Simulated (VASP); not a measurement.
# InSb (F-43m) in VASP: a series of runs

Aim: see how the results for InSb move with the level of theory and the settings. Levels: PBE, r2SCAN. Tasks: single point.

All numbers are computed with VASP 6.6.1; they aren't measurements. Logs are shortened: lines on timing, memory, paths and dates and some standing lists are left out, and cuts for length are marked.

**The experiment to reproduce.**

From “Electronic Structure and Epitaxy of CdTe Shells on InSb Nanowires”, 2021, arxiv:2111.05126, for a bulk crystal of InSb: band gap 0.24 eV.

The results are compared with them further down.

## 1. The cell of the first run

It takes space group F-43m (No. 216, cubic). Conventional cell: a = 6.638 Å, b = 6.638 Å, c = 6.638 Å, α = 90.00°, β = 90.00°, γ = 90.00°. Within 3.8 Å of In (site symmetry -43m) lie 4 Sb at 2.87 Å. Within 3.8 Å of Sb (site symmetry -43m) lie 4 In at 2.87 Å.

## 2. Single point, PBE

The input, INCAR:

```
SYSTEM = InSb
PREC     = Accurate       ! precision mode
ENCUT    = 500            ! plane-wave cutoff, eV
EDIFF    = 1E-6           ! SCF threshold, eV
ISMEAR   = -1             ! smearing method
SIGMA    = 0.02           ! smearing width, eV
LREAL    = .False.        ! projectors in reciprocal space
LASPH    = .True.         ! aspherical terms in the spheres
NELM     = 120            ! most SCF steps
ALGO     = Normal         ! electronic algorithm
ISIF     = 2              ! what is computed and relaxed
LWAVE    = .False.        ! write WAVECAR
LCHARG   = .True.         ! write CHGCAR
GGA      = PE             ! functional
LELF     = .True.         ! ELF
LVHAR    = .True.       
NBANDS   = 16             ! bands
GGA_COMPAT= .False.
```

The input, KPOINTS:

```
regular mesh
0
Gamma
  6 6 6
  0 0 0
```

The input, POSCAR:

```
InSb
1.0
    0.0000000000      3.3190897200      3.3190897200
    3.3190897200      0.0000000000      3.3190897200
    3.3190897200      3.3190897200      0.0000000000
In Sb
1 1
Direct
    0.0000000000      0.0000000000      0.0000000000
    0.2500000000      0.2500000000      0.2500000000
```

Potentials or basis: VASP PAW PBE potentials, release 64 (In_d, Sb).

Run with:

```bash
$ cat potpaw_PBE.64/In_d/POTCAR potpaw_PBE.64/Sb/POTCAR > POTCAR
$ mpirun -np 1 vasp_std > vasp.out
```

OUTCAR:

```text
SYSTEM = InSb
   PREC = Accurate
   ENCUT = 500
   EDIFF = 1E-6
   ISMEAR = -1
   LREAL = .False.
   LASPH = .True.
   NELM = 120
   ISIF = 2
   GGA = PE

 ion  position               nearest neighbor table
   1  0.000  0.000  0.000-   2 2.87   2 2.87   2 2.87   2 2.87
   2  0.250  0.250  0.250-   1 2.87   1 2.87   1 2.87   1 2.87

  LATTYP: Found a face centered cubic cell.
 ALAT       =     6.6381794400

  Lattice vectors:

 A1 = (   0.0000000000,   3.3190897200,   3.3190897200)
 A2 = (   3.3190897200,   0.0000000000,   3.3190897200)
 A3 = (   3.3190897200,   3.3190897200,   0.0000000000)

Analysis of symmetry for initial positions (statically):
=====================================================================
 Subroutine PRICEL returns:
 Original cell was already a primitive cell.

 Routine SETGRP: Setting up the symmetry group for a
 face centered cubic supercell.

 Subroutine GETGRP returns: Found 24 space group operations
 (whereof 24 operations were pure point group operations)
 out of a pool of 48 trial point group operations.

The static configuration has the point symmetry T_d .

Analysis of symmetry for dynamics (positions and initial velocities):
=====================================================================
 Subroutine PRICEL returns:
 Original cell was already a primitive cell.

 Routine SETGRP: Setting up the symmetry group for a
 face centered cubic supercell.

 Subroutine GETGRP returns: Found 24 space group operations
 (whereof 24 operations were pure point group operations)
 out of a pool of 48 trial point group operations.

The dynamic configuration has the point symmetry T_d .

 Subroutine INISYM returns: Found 24 space group operations
 (whereof 24 operations are pure point group operations),
 and found     1 'primitive' translations

----------------------------------------------------------------------------------------

                                     Primitive cell

  volume of cell :      73.1286

  direct lattice vectors                    reciprocal lattice vectors
     0.000000000  3.319089720  3.319089720    -0.150643713  0.150643713  0.150643713
     3.319089720  0.000000000  3.319089720     0.150643713 -0.150643713  0.150643713
     3.319089720  3.319089720  0.000000000     0.150643713  0.150643713 -0.150643713

  length of vectors
     4.693901697  4.693901697  4.693901697     0.260922565  0.260922565  0.260922565

  position of ions in fractional coordinates (direct lattice)
     0.000000000  0.000000000  0.000000000
     0.250000000  0.250000000  0.250000000

  ion indices of the primitive-cell ions
   primitive index   ion index
                 1           1
                 2           2

----------------------------------------------------------------------------------------

 KPOINTS: regular mesh

Automatic generation of k-mesh.
 Grid dimensions read from file:
 generate k-points for:    6    6    6

 Generating k-lattice:

  Cartesian coordinates                     Fractional coordinates (reciprocal lattice)
    -0.025107286  0.025107286  0.025107286     0.166666667  0.000000000  0.000000000
     0.025107286 -0.025107286  0.025107286     0.000000000  0.166666667  0.000000000
     0.025107286  0.025107286 -0.025107286     0.000000000  0.000000000  0.166666667

  Length of vectors
     0.043487094  0.043487094  0.043487094

  Shift w.r.t. Gamma in fractional coordinates (k-lattice)
     0.000000000  0.000000000  0.000000000

 Subroutine IBZKPT returns following result:
 ===========================================

 Found     16 irreducible k-points:

 Following reciprocal coordinates:
            Coordinates               Weight
  0.000000  0.000000  0.000000      1.000000
  0.166667  0.000000  0.000000      8.000000
  0.333333  0.000000  0.000000      8.000000
  0.500000  0.000000  0.000000      4.000000
  0.166667  0.166667  0.000000      6.000000
  0.333333  0.166667  0.000000     24.000000
[... 8 lines left out ...]
 -0.333333  0.333333  0.166667     24.000000
 -0.333333  0.500000  0.166667     12.000000
   k-points           NKPTS =     16   k-points in BZ     NKDIM =     16   number of bands    NBANDS=     16
   number of dos      NEDOS =    301   number of ions     NIONS =      2
   total plane-waves  NPLWV =  46656
   dimension x,y,z NGX =    36 NGY =   36 NGZ =   36
   dimension x,y,z NGXF=    72 NGYF=   72 NGZF=   72
   ions per type =               1   1
   NGX,Y,Z   is equivalent  to a cutoff of  12.75, 12.75, 12.75 a.u.
   NGXF,Y,Z  is equivalent  to a cutoff of  25.50, 25.50, 25.50 a.u.
 SYSTEM =  InSb
   PREC   = accura    normal or accurate (medium, high low for compatibility)
   ISTART =      0    job   : 0-new  1-cont  2-samecut
   ICHARG =      2    charge: 1-file 2-atom 10-const
   ISPIN  =      1    spin polarized calculation?
   LNONCOLLINEAR =      F non collinear calculations
   LSORBIT =      F    spin-orbit coupling
   LASPH  =      T    aspherical Exc in radial PAW
   ENCUT  =  500.0 eV  36.75 Ry    6.06 a.u.   8.56  8.56  8.56*2*pi/ulx,y,z
   NELM   =    120;   NELMIN=  2; NELMDL= -5     # of ELM steps
   EDIFF  = 0.1E-05   stopping-criterion for ELM
   LREAL  =      F    real-space projection
   EDIFFG = 0.1E-04   stopping-criterion for IOM
   NSW    =      0    number of steps for IOM
   IBRION =     -1    ionic relax: 0-MD 1-quasi-New 2-CG
   NFREE  =      0    steps in history (QN), initial steepest desc. (CG)
   ISIF   =      2    stress and relaxation
   ISYM   =      2    0-nonsym 1-usesym 2-fastsym
   POTIM  = 0.5000    time-step for ionic-motion
   TEBEG  =    0.0;   TEEND  =   0.0 temperature during run
   PSTRESS=    0.0 pullay stress
   NELECT =      18.0000    total number of electrons
   NUPDOWN=      -1.0000    fix difference up-down
   EMIN   =  10.00;   EMAX   =-10.00  energy-range for DOS
   EFERMI =   0.00;   METHOD = LEGACY
   ISMEAR =    -1;   SIGMA  =   0.02  broadening in eV -4-tet -1-fermi 0-gaus
   EFERMI_NEDOS =   21; number of points for ismear=-14 and -15
   IALGO  =     38    algorithm
   IMIX   =      4    mixing-type and parameters
     AMIX     =   0.40;   BMIX     =  1.00
     AMIX_MAG =   1.60;   BMIX_MAG =  1.00
  volume/ion in A,a.u.               =      36.56       246.75
  Fermi-wavevector in a.u.,A,eV,Ry     =   1.025975  1.938811 14.321822  1.052624
  Thomas-Fermi vector in A             =   2.159843
   LORBIT       =      0    0 simple, 1 ext, 2 COOP (PROOUT), +10 PAW based schemes
   GGA     = PE    functional components
   LHFCALC =     F    Hartree Fock is set to
   AEXX    =    0.0000 exact exchange contribution
   IVDW    =     0    specifies the selected vdW correction
   LEPSILON=     F    determine dielectric tensor
   LRPA    =     F    only Hartree local field effects (RPA)
 non-spin polarized calculation
  energy-cutoff  :      500.00
  volume of cell :       73.13
 maximum number of plane-waves:      1874
 NGX is ok and might be reduce to    36

 number of electron      18.0000008 magnetization

 Free energy of the ion-electron system (eV)
  ---------------------------------------------------
  ext. energy  EPLUGINS =         0.00000000
  ---------------------------------------------------
  free energy    TOTEN  =        -6.93255618 eV

  energy without entropy =       -6.93220255  energy(sigma->0) =       -6.93237936

 E-fermi :   4.3874     XC(G=0):  -8.3725

 val. band max:        4.3735117262   @ k =   0.0000   0.0000   0.0000
 cond. band min:       4.7872296367   @ k =   0.5000   0.0000   0.0000
 fundamental gap:      0.4137179105
 Fermi energy:         4.3873746697

 k-point     1 :       0.0000    0.0000    0.0000
  band No.  band energies     occupation
      1     -10.1004      2.00000
      2     -10.1004      2.00000
      3     -10.1004      2.00000
      4     -10.0342      2.00000
      5     -10.0342      2.00000
      6      -5.9046      2.00000
[... 8 lines left out ...]
     15      12.5029      0.00000
     16      12.5029      0.00000

 k-point     2 :       0.1667    0.0000    0.0000
  band No.  band energies     occupation
      1     -10.1091      2.00000
      2     -10.0963      2.00000
      3     -10.0963      2.00000
      4     -10.0344      2.00000
      5     -10.0344      2.00000
      6      -5.6821      2.00000
[... 8 lines left out ...]
     15      11.6374      0.00000
     16      11.6374      0.00000

 k-point     3 :       0.3333    0.0000    0.0000
  band No.  band energies     occupation
      1     -10.1263      2.00000
      2     -10.0891      2.00000
      3     -10.0891      2.00000
      4     -10.0337      2.00000
      5     -10.0337      2.00000
      6      -5.1151      2.00000
[... 8 lines left out ...]
     15      12.0030      0.00000
     16      12.0030      0.00000

 k-point     4 :       0.5000    0.0000    0.0000
  band No.  band energies     occupation
      1     -10.1348      2.00000
      2     -10.0861      2.00000
      3     -10.0861      2.00000
      4     -10.0327      2.00000
      5     -10.0327      2.00000
      6      -4.7138      2.00000
[... 8 lines left out ...]
     15      13.3588      0.00000
     16      13.3588      0.00000

 k-point     5 :       0.1667    0.1667    0.0000
  band No.  band energies     occupation
      1     -10.1165      2.00000
      2     -10.0922      2.00000
      3     -10.0922      2.00000
      4     -10.0371      2.00000
      5     -10.0324      2.00000
      6      -5.6064      2.00000
[... 8 lines left out ...]
     15      11.6014      0.00000
     16      12.7781      0.00000

 k-point     6 :       0.3333    0.1667    0.0000
  band No.  band energies     occupation
      1     -10.1309      2.00000
      2     -10.0859      2.00000
      3     -10.0845      2.00000
      4     -10.0388      2.00000
      5     -10.0311      2.00000
      6      -5.1414      2.00000
[... 8 lines left out ...]
     15      12.5677      0.00000
     16      12.9024      0.00000
[... 115 lines left out ...]
 k-point    13 :       0.5000    0.5000    0.0000
  band No.  band energies     occupation
      1     -10.1605      2.00000
      2     -10.0672      2.00000
      3     -10.0672      2.00000
      4     -10.0481      2.00000
      5     -10.0270      2.00000
      6      -4.1891      2.00000
[... 8 lines left out ...]
     15      14.4022      0.00000
     16      14.4212      0.00000

 k-point    14 :       0.5000    0.3333    0.1667
  band No.  band energies     occupation
      1     -10.1423      2.00000
      2     -10.0811      2.00000
      3     -10.0767      2.00000
      4     -10.0401      2.00000
      5     -10.0310      2.00000
      6      -4.6557      2.00000
[... 8 lines left out ...]
     15      12.9514      0.00000
     16      14.3110      0.00000

 k-point    15 :      -0.3333    0.3333    0.1667
  band No.  band energies     occupation
      1     -10.1462      2.00000
      2     -10.0805      2.00000
      3     -10.0732      2.00000
      4     -10.0390      2.00000
      5     -10.0324      2.00000
      6      -4.3285      2.00000
[... 8 lines left out ...]
     15      13.7209      0.00000
     16      14.1234      0.00000

 k-point    16 :      -0.3333    0.5000    0.1667
  band No.  band energies     occupation
      1     -10.1531      2.00000
      2     -10.0756      2.00000
      3     -10.0685      2.00000
      4     -10.0432      2.00000
      5     -10.0302      2.00000
      6      -4.1692      2.00000
[... 8 lines left out ...]
     15      13.7989      0.00000
     16      14.5760      0.00000

------------------------ aborting loop because EDIFF is reached ----------------------------------------

  FORCE on cell =-STRESS in cart. coord.  units (eV):
  Direction    XX          YY          ZZ          XY          YZ          ZX
  --------------------------------------------------------------------------------------
  -------------------------------------------------------------------------------------
  Total       -0.0096514     -0.0096514     -0.0096514      0.0000000      0.0000000      0.0000000
  in kB       -0.2114530     -0.2114530     -0.2114530      0.0000000      0.0000000      0.0000000
  external PRESSURE =      -0.2114530 kB  Pullay stress =       0.0000000 kB

 VOLUME and BASIS-vectors are now :
 -----------------------------------------------------------------------------
  energy-cutoff  :      500.00
  volume of cell :       73.13
      direct lattice vectors                 reciprocal lattice vectors
     0.000000000  3.319089720  3.319089720    -0.150643713  0.150643713  0.150643713
     3.319089720  0.000000000  3.319089720     0.150643713 -0.150643713  0.150643713
     3.319089720  3.319089720  0.000000000     0.150643713  0.150643713 -0.150643713

 POSITION                                       TOTAL-FORCE (eV/Angst)
 -----------------------------------------------------------------------------------
      0.00000      0.00000      0.00000        -0.000000     -0.000000     -0.000000
      1.65954      1.65954      1.65954         0.000000      0.000000      0.000000
 -----------------------------------------------------------------------------------
    total drift:                               -0.000000     -0.000000     -0.000000

  FREE ENERGIE OF THE ION-ELECTRON SYSTEM (eV)
  ---------------------------------------------------
  free  energy   TOTEN  =        -6.9325561787 eV

  energy  without entropy=       -6.9322025507  energy(sigma->0) =       -6.93237936
```

Run time: 15 s. Hardware: 1 thread of Intel Xeon 8481C, shared host; peak memory 0.21 GiB.

Results:

```
Free energy            : -6.9326 eV
Pressure               : 0.0 GPa
Band gap on the k mesh : zero (filled and empty bands touch)
```

Caveat: semilocal functionals underestimate gaps, and a narrow one can read as zero; spin-orbit coupling is left out, which moves the levels of the heavy elements.

(Part 1 of 3 ends here.)

The gap in the log of VASP goes by the Fermi energy; the results here count the filled bands.